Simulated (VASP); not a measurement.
Set up this calculation in VASP 6.6.1, as the native input.

* Task: single point
* Functional: r2SCAN
* Potentials or basis: VASP PAW PBE potentials, release 64 (Ca_sv, O)
* Cutoff: 660 eV
* k mesh: 9 × 9 × 9
* Occupations: fermi-dirac, width 0.1 eV
* Spin: no spin polarisation
* Dipole correction: no
* Further INCAR settings: ALGO = Normal; EDIFF = 1e-06; NBANDS = 15

CaO:

```
Ca O
1.0
     0.00000    2.48709    2.48709
     2.48709    0.00000    2.48709
     2.48709    2.48709    0.00000
Ca O
1 1
Direct
  0.00000 0.00000 0.00000
  0.50000 0.50000 0.50000
```

These files were run (other wordings do the same):

POSCAR

```
CaO
1.0
    0.0000000000      2.4870881400      2.4870881400
    2.4870881400      0.0000000000      2.4870881400
    2.4870881400      2.4870881400      0.0000000000
Ca O
1 1
Direct
    0.0000000000      0.0000000000      0.0000000000
    0.5000000000      0.5000000000      0.5000000000
```

INCAR.step1

```
SYSTEM = CaO
PREC     = Accurate       ! precision mode
ENCUT    = 660            ! plane-wave cutoff, eV
ISMEAR   = -1             ! smearing method
SIGMA    = 0.1            ! smearing width, eV
LREAL    = .FALSE.        ! projectors in reciprocal space
LASPH    = .TRUE.         ! aspherical terms in the spheres
NELM     = 120            ! most SCF steps
NBANDS   = 15             ! bands
GGA      = PE             ! functional
ALGO     = Normal         ! electronic algorithm
EDIFF    = 1E-5           ! SCF threshold, eV
LWAVE    = .TRUE.         ! write WAVECAR
LCHARG   = .FALSE.        ! write CHGCAR
GGA_COMPAT= .FALSE.
```

INCAR.step2

```
SYSTEM = CaO
PREC     = Accurate       ! precision mode
ENCUT    = 660            ! plane-wave cutoff, eV
EDIFF    = 1E-6           ! SCF threshold, eV
ISMEAR   = -1             ! smearing method
SIGMA    = 0.1            ! smearing width, eV
LREAL    = .FALSE.        ! projectors in reciprocal space
LASPH    = .TRUE.         ! aspherical terms in the spheres
NELM     = 120            ! most SCF steps
ALGO     = Normal         ! electronic algorithm
ISIF     = 2              ! what is computed and relaxed
LWAVE    = .FALSE.        ! write WAVECAR
LCHARG   = .FALSE.        ! write CHGCAR
METAGGA  = R2SCAN         ! meta-GGA
LMIXTAU  = .TRUE.       
NBANDS   = 15             ! bands
ISTART   = 1            
GGA_COMPAT= .FALSE.
```

KPOINTS

```
regular mesh
0
G
  9 9 9
  0 0 0
```

Potentials or basis: VASP PAW PBE potentials, release 64 (Ca_sv, O).

The run is started by

```bash
$ cat potpaw_PBE.64/Ca_sv/POTCAR potpaw_PBE.64/O/POTCAR > POTCAR
$ cp INCAR.step1 INCAR
$ mpirun -np 1 vasp_std > vasp.out
$ cp INCAR.step2 INCAR
$ mpirun -np 1 vasp_std > vasp.out
```

Results of the run:

The pressure is -9.6 GPa and the band gap on the k mesh is 4.24 eV (least direct gap 4.61 eV).

Caveat: the cell stands under tension; the PAW data sets were made with another functional, which shifts forces and pressure a little; an odd mesh through Γ misses points on the zone boundary, where band edges can lie.

It took 66 s on 1 thread of Intel(R) Xeon(R) Platinum 8375C CPU @ 2.90GHz (Ice Lake), on a shared host, peak memory 0.19 GiB.
